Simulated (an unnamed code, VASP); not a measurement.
## B4Ru: VASP beside the unnamed code

```
CELL_PARAMETERS angstrom
3.79415 0.00000 0.00000
0.00000 3.79415 0.00000
0.00000 0.00000 3.79415
ATOMIC_POSITIONS crystal
B 0.00000 0.00000 0.00000
B 0.50000 0.00000 0.00000
B 0.00000 0.50000 0.00000
B 0.00000 0.00000 0.50000
Ru 0.50000 0.50000 0.50000
```

Alike in both runs: task relaxation of cell and atoms; functional PBE; k mesh 4 × 4 × 4; occupations gaussian, width 0.1 eV; no spin polarisation.

```csv
,VASP,unnamed code
version,VASP 6.6.1,unnamed code
potentials or method,"VASP PAW PBE potentials, release 64 (B, Ru_pv), cutoff 600 eV","scalar-relativistic, plane waves, PAW"
valence electrons in the cell,26,28
```

VASP gave:

| Quantity | Value |
| --- | --- |
| gap on the k mesh at the Fermi level, each at its own relaxed structure (eV) | none |
| relaxed volume (Å³/atom) | 8.32 |
| relaxed cell length with the largest relative difference (Å) | 3.465 |

Estimate the unnamed code's values.

gap on the k mesh at the Fermi level, each at its own relaxed structure (eV): none; relaxed volume (Å³/atom): 8.34; relaxed cell length with the largest relative difference (Å): 3.468.

A gap of «none» marks a metal or a gap that the smearing closes. VASP's potentials hold 26 valence electrons a cell and the unnamed code's 28, so a difference there can come from the potentials and not from the codes.

The k mesh is coarse, so the values compare programs but aren't converged. Noted on VASP's run: the volume moved by over 15 %.

Run times:

|  | VASP | unnamed code |
| --- | --- | --- |
| wall time | not given | 9.7 s |
| run on | 1 core | 1 thread |
| processor | Intel Xeon Platinum 8259CL (Skylake/Cascade Lake) | Intel Xeon at 2.5 GHz (Skylake/Cascade Lake) |
| launch command | `mpirun -np 1 vasp_std > vasp.out` | `dft run input.yaml --threads 1 --pin off --max-ram 2560MiB --backend cpu --events-out ev --progress --plain --runs-dir out` |

Each time is that of a single run on a shared host, so it is rough. The unnamed code's time covers its whole relaxation, of 5 steps. The unnamed code was a development build. These times show the scale of the cost.
